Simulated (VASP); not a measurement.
# AlIn (P-6m2) in VASP: relaxation of cell and atoms with PBE

Aim: the relaxation of cell and atoms of AlIn with PBE.

Everything below comes from runs of VASP 6.6.1. Logs are shortened: lines on timing, memory, paths and dates and some standing lists are left out, and cuts for length are marked.

## Step 1: The cell of the first run

The structure is hexagonal, space group P-6m2 (No. 187). Conventional cell: a = 4.330 Å, b = 4.330 Å, c = 5.560 Å, α = 90.00°, β = 90.00°, γ = 120.00°. Al (site symmetry -6m2) has 3 In at 2.50 Å within 3.3 Å. Within 3.3 Å of In (site symmetry -6m2) lie 3 Al at 2.50 Å.

The cell was generated, and may not be a known phase.

## Step 2: Relaxation of cell and atoms, PBE

File INCAR:

```
PREC = Accurate
ENCUT = 500
EDIFF = 1E-7
ISMEAR = 0
SIGMA = 0.1
LREAL = F
LASPH = T
NELM = 120
ALGO = Normal
ISIF = 3
LWAVE = F
LCHARG = F
GGA = PE
IBRION = 2
NSW = 90
EDIFFG = -0.04
GGA_COMPAT = F
NELMIN = 4
```

File KPOINTS:

```
Automatic mesh
0
Gamma
  6 6 4
```

File POSCAR:

```
AlIn
1.0
    4.3302557900      0.0000000000      0.0000000000
   -2.1651278900      3.7501115200      0.0000000000
    0.0000000000      0.0000000000      5.5602909000
Al In
1 1
Direct
    0.0000000000      0.0000000000      0.5000000000
    0.6666666700      0.3333333300      0.5000000000
```

Potentials or basis: VASP PAW PBE potentials, release 64 (Al, In_d).

Started as:

```sh
$ cat potpaw_PBE.64/Al/POTCAR potpaw_PBE.64/In_d/POTCAR > POTCAR
$ mpirun -np 1 vasp_std > vasp.out
```

OUTCAR:

```text
PREC = Accurate
   ENCUT = 500
   EDIFF = 1E-7
   ISMEAR = 0
   LREAL = F
   LASPH = T
   NELM = 120
   ISIF = 3
   GGA = PE
   IBRION = 2
   NSW = 90
   EDIFFG = -0.04
   NELMIN = 4

 ion  position               nearest neighbor table
   1  0.000  0.000  0.500-   2 2.50   2 2.50   2 2.50
   2  0.667  0.333  0.500-   1 2.50   1 2.50   1 2.50

  LATTYP: Found a hexagonal cell.
 ALAT       =     4.3302557900
 C/A-ratio  =     1.2840559934

  Lattice vectors:

 A1 = (   4.3302557900,   0.0000000000,   0.0000000000)
 A2 = (  -2.1651278900,   3.7501115200,   0.0000000000)
 A3 = (   0.0000000000,   0.0000000000,   5.5602909000)

Analysis of symmetry for initial positions (statically):
=====================================================================
 Subroutine PRICEL returns:
 Original cell was already a primitive cell.

 Routine SETGRP: Setting up the symmetry group for a
 hexagonal supercell.

 Subroutine GETGRP returns: Found 12 space group operations
 (whereof 12 operations were pure point group operations)
 out of a pool of 24 trial point group operations.

The static configuration has the point symmetry D_3h.

Analysis of symmetry for dynamics (positions and initial velocities):
=====================================================================
 Subroutine PRICEL returns:
 Original cell was already a primitive cell.

 Routine SETGRP: Setting up the symmetry group for a
 hexagonal supercell.

 Subroutine GETGRP returns: Found 12 space group operations
 (whereof 12 operations were pure point group operations)
 out of a pool of 24 trial point group operations.

The dynamic configuration has the point symmetry D_3h.

 Subroutine INISYM returns: Found 12 space group operations
 (whereof 12 operations are pure point group operations),
 and found     1 'primitive' translations

----------------------------------------------------------------------------------------

                                     Primitive cell

  volume of cell :      90.2932

  direct lattice vectors                    reciprocal lattice vectors
     4.330255790  0.000000000  0.000000000     0.230933240  0.133329368  0.000000000
    -2.165127890  3.750111520  0.000000000     0.000000000  0.266658737  0.000000000
     0.000000000  0.000000000  5.560290900     0.000000000  0.000000000  0.179846706

  length of vectors
     4.330255790  4.330255788  5.560290900     0.266658736  0.266658737  0.179846706

  position of ions in fractional coordinates (direct lattice)
     0.000000000  0.000000000  0.500000000
     0.666666670  0.333333330  0.500000000

  ion indices of the primitive-cell ions
   primitive index   ion index
                 1           1
                 2           2

----------------------------------------------------------------------------------------

 KPOINTS: Automatic mesh

Automatic generation of k-mesh.
 Grid dimensions read from file:
 generate k-points for:    6    6    4

 Generating k-lattice:

  Cartesian coordinates                     Fractional coordinates (reciprocal lattice)
     0.038488873  0.022221561  0.000000000     0.166666667  0.000000000  0.000000000
     0.000000000  0.044443123  0.000000000     0.000000000  0.166666667  0.000000000
     0.000000000  0.000000000  0.044961676     0.000000000  0.000000000  0.250000000

  Length of vectors
     0.044443123  0.044443123  0.044961676

  Shift w.r.t. Gamma in fractional coordinates (k-lattice)
     0.000000000  0.000000000  0.000000000

 Subroutine IBZKPT returns following result:
 ===========================================

 Found     21 irreducible k-points:

 Following reciprocal coordinates:
            Coordinates               Weight
  0.000000  0.000000  0.000000      1.000000
  0.166667 -0.000000  0.000000      6.000000
  0.333333 -0.000000  0.000000      6.000000
  0.500000 -0.000000  0.000000      3.000000
  0.166667  0.166667  0.000000      6.000000
  0.333333  0.166667  0.000000     12.000000
[... 13 lines left out ...]
  0.333333  0.166667  0.500000     12.000000
  0.333333  0.333333  0.500000      2.000000
   k-points           NKPTS =     21   k-points in BZ     NKDIM =     21   number of bands    NBANDS=     12
   number of dos      NEDOS =    301   number of ions     NIONS =      2
   total plane-waves  NPLWV =  43008
   dimension x,y,z NGX =    32 NGY =   32 NGZ =   42
   dimension x,y,z NGXF=    64 NGYF=   64 NGZF=   84
   ions per type =               1   1
   NGX,Y,Z   is equivalent  to a cutoff of  12.29, 12.29, 12.56 a.u.
   NGXF,Y,Z  is equivalent  to a cutoff of  24.57, 24.57, 25.11 a.u.
 SYSTEM =  unknown system
   PREC   = accura    normal or accurate (medium, high low for compatibility)
   ISTART =      0    job   : 0-new  1-cont  2-samecut
   ICHARG =      2    charge: 1-file 2-atom 10-const
   ISPIN  =      1    spin polarized calculation?
   LNONCOLLINEAR =      F non collinear calculations
   LSORBIT =      F    spin-orbit coupling
   LASPH  =      T    aspherical Exc in radial PAW
   ENCUT  =  500.0 eV  36.75 Ry    6.06 a.u.   7.90  7.90 10.14*2*pi/ulx,y,z
   NELM   =    120;   NELMIN=  4; NELMDL= -5     # of ELM steps
   EDIFF  = 0.1E-06   stopping-criterion for ELM
   LREAL  =      F    real-space projection
   EDIFFG = -.4E-01   stopping-criterion for IOM
   NSW    =     90    number of steps for IOM
   IBRION =      2    ionic relax: 0-MD 1-quasi-New 2-CG
   NFREE  =      1    steps in history (QN), initial steepest desc. (CG)
   ISIF   =      3    stress and relaxation
   ISYM   =      2    0-nonsym 1-usesym 2-fastsym
   POTIM  = 0.5000    time-step for ionic-motion
   TEBEG  =    0.0;   TEEND  =   0.0 temperature during run
   PSTRESS=    0.0 pullay stress
   NELECT =      16.0000    total number of electrons
   NUPDOWN=      -1.0000    fix difference up-down
   EMIN   =  10.00;   EMAX   =-10.00  energy-range for DOS
   EFERMI =   0.00;   METHOD = LEGACY
   ISMEAR =     0;   SIGMA  =   0.10  broadening in eV -4-tet -1-fermi 0-gaus
   EFERMI_NEDOS =   21; number of points for ismear=-14 and -15
   IALGO  =     38    algorithm
   IMIX   =      4    mixing-type and parameters
     AMIX     =   0.40;   BMIX     =  1.00
     AMIX_MAG =   1.60;   BMIX_MAG =  1.00
  volume/ion in A,a.u.               =      45.15       304.66
  Fermi-wavevector in a.u.,A,eV,Ry     =   0.919524  1.737648 11.504058  0.845524
  Thomas-Fermi vector in A             =   2.044727
   LORBIT       =      0    0 simple, 1 ext, 2 COOP (PROOUT), +10 PAW based schemes
   GGA     = PE    functional components
   LHFCALC =     F    Hartree Fock is set to
   AEXX    =    0.0000 exact exchange contribution
   IVDW    =     0    specifies the selected vdW correction
   LEPSILON=     F    determine dielectric tensor
   LRPA    =     F    only Hartree local field effects (RPA)
 conjugate gradient relaxation of ions
 non-spin polarized calculation
 Gauss-broadening in eV      SIGMA  =   0.10
  energy-cutoff  :      500.00
  volume of cell :       90.29
 maximum number of plane-waves:      2322
 NGX is ok and might be reduce to    32

--------------------------------------- Ionic step        1  -------------------------------------------

 number of electron      16.0000002 magnetization

 Free energy of the ion-electron system (eV)
  ---------------------------------------------------
  ext. energy  EPLUGINS =         0.00000000
  ---------------------------------------------------
  free energy    TOTEN  =        -4.16583268 eV

  energy without entropy =       -4.15783928  energy(sigma->0) =       -4.16183598

------------------------ aborting loop because EDIFF is reached ----------------------------------------

  FORCE on cell =-STRESS in cart. coord.  units (eV):
  Direction    XX          YY          ZZ          XY          YZ          ZX
  --------------------------------------------------------------------------------------
  -------------------------------------------------------------------------------------
  Total        4.7460525      4.7460525     -0.3108259      0.0000000     -0.0000000      0.0000000
  in kB       84.2146942     84.2146942     -5.5153427      0.0000001     -0.0000000      0.0000000
  external PRESSURE =      54.3046819 kB  Pullay stress =       0.0000000 kB
[... 89 lines left out ...]
  FREE ENERGIE OF THE ION-ELECTRON SYSTEM (eV)
  ---------------------------------------------------
  free  energy   TOTEN  =        -4.5206411754 eV

  energy  without entropy=       -4.5072399797  energy(sigma->0) =       -4.51394058

[... ionic steps 4 to 13 ...]

--------------------------------------- Ionic step       14  -------------------------------------------

 number of electron      16.0000006 magnetization

 E-fermi :   4.6758     XC(G=0):  -8.7553

 val. band max:        4.6222057227   @ k =   0.0000   0.0000   0.2500
 cond. band min:       4.7202061195   @ k =   0.1667  -0.0000   0.2500
 fundamental gap:      0.0980003968
 Fermi energy:         4.6758327339

 k-point     1 :       0.0000    0.0000    0.0000
  band No.  band energies     occupation
      1     -10.2788      2.00000
      2      -9.7979      2.00000
      3      -9.7979      2.00000
      4      -9.5502      2.00000
      5      -9.5502      2.00000
      6      -4.1314      2.00000
      7       3.6681      2.00000
      8       4.0304      2.00000
      9       4.0304      2.00000
     10       7.2248      0.00000
     11       7.2248      0.00000
     12      10.0785      0.00000
[... 367 lines left out ...]
  energy  without entropy=       -5.6671074562  energy(sigma->0) =       -5.66898186

--------------------------------------- Ionic step       16  -------------------------------------------

 number of electron      15.9999999 magnetization

 Free energy of the ion-electron system (eV)
  ---------------------------------------------------
  ext. energy  EPLUGINS =         0.00000000
  ---------------------------------------------------
  free energy    TOTEN  =        -5.69915658 eV

  energy without entropy =       -5.69536606  energy(sigma->0) =       -5.69726132

 E-fermi :   4.3616     XC(G=0):  -8.6035

 val. band max:        4.1177828193   @ k =   0.0000   0.0000   0.2500
 cond. band min:       4.4096710737   @ k =   0.1667  -0.0000   0.2500
 fundamental gap:      0.2918882545
 Fermi energy:         4.3615727734

 k-point     1 :       0.0000    0.0000    0.0000
  band No.  band energies     occupation
      1     -10.5311      2.00000
      2     -10.0707      2.00000
      3     -10.0707      2.00000
      4      -9.8399      2.00000
      5      -9.8399      2.00000
      6      -4.2466      2.00000
      7       3.1503      2.00000
      8       3.7170      2.00000
      9       3.7170      2.00000
     10       6.8668      0.00000
     11       6.8668      0.00000
     12       9.7027      0.00000
[... 327 lines left out ...]
  FREE ENERGIE OF THE ION-ELECTRON SYSTEM (eV)
  ---------------------------------------------------
  free  energy   TOTEN  =        -5.6991565788 eV

  energy  without entropy=       -5.6953660578  energy(sigma->0) =       -5.69726132

 reached required accuracy - stopping structural energy minimisation
```

It took 3.8 min on 1 thread of Intel Xeon 8481C, shared host; peak memory 0.22 GiB.

What came out:

- Free energy: -5.6992 eV
- Relaxed volume: 29.56 Å³/atom
- Relaxed cell: a = 4.837 Å, b = 4.837 Å, c = 2.917 Å, α = 90.00°, β = 90.00°, γ = 120.00°
- Space group after relaxing (to 0.1 Å): P-6m2 (No. 187)
- Energy gained by relaxing: 766.7 meV/atom
- Ionic steps: 16
- Pressure after relaxing: -0.1 GPa
- Band gap on the k mesh: zero (bands 8 and 9 overlap by 3.42 eV)

Step by step:
```tsv
step	energy change (eV)	largest force (eV/Å)	pressure (GPa)	volume (Å³)
1	0.0000	0.0000	5.43	90.29
2	-0.3340	0.0000	-1.12	111.31
3	-0.3548	0.0000	-0.16	105.82
4	-0.3551	0.0000	-0.28	106.42
5	-0.3615	0.0000	-0.30	105.21
6	-0.3838	0.0000	-0.37	101.56
7	-0.4457	0.0000	-0.67	94.22
8	-0.7266	0.0000	-1.43	79.39
9	-0.7074	0.0000	14.26	49.19
10	-0.8370	0.0000	-1.66	75.22
11	-1.3637	0.0000	-1.75	62.28
12	-1.5042	0.0000	2.61	55.75
13	-1.5201	0.0000	0.41	57.93
14	-1.5235	0.0000	1.33	56.94
15	-1.5050	0.0000	-2.00	63.03
16	-1.5333	0.0000	-0.06	59.12
```

Final structure:
```xyz
2
Lattice="4.8374 0.0000 0.0000 -2.4187 4.1893 0.0000 0.0000 0.0000 2.9172" Properties=species:S:1:pos:R:3 pbc="T T T"
Al    0.0000    0.0000    1.4586
In    2.4187    1.3964    1.4586
```

Caveat: the volume moved by over 15 % at a fixed basis, so the end points are rough; the relaxation moved the vacuum too, so the length across it says nothing of the material; spin-orbit coupling is left out, which moves the levels of the heavy elements.

The gap in the log of VASP goes by the Fermi energy; the results here count the filled bands.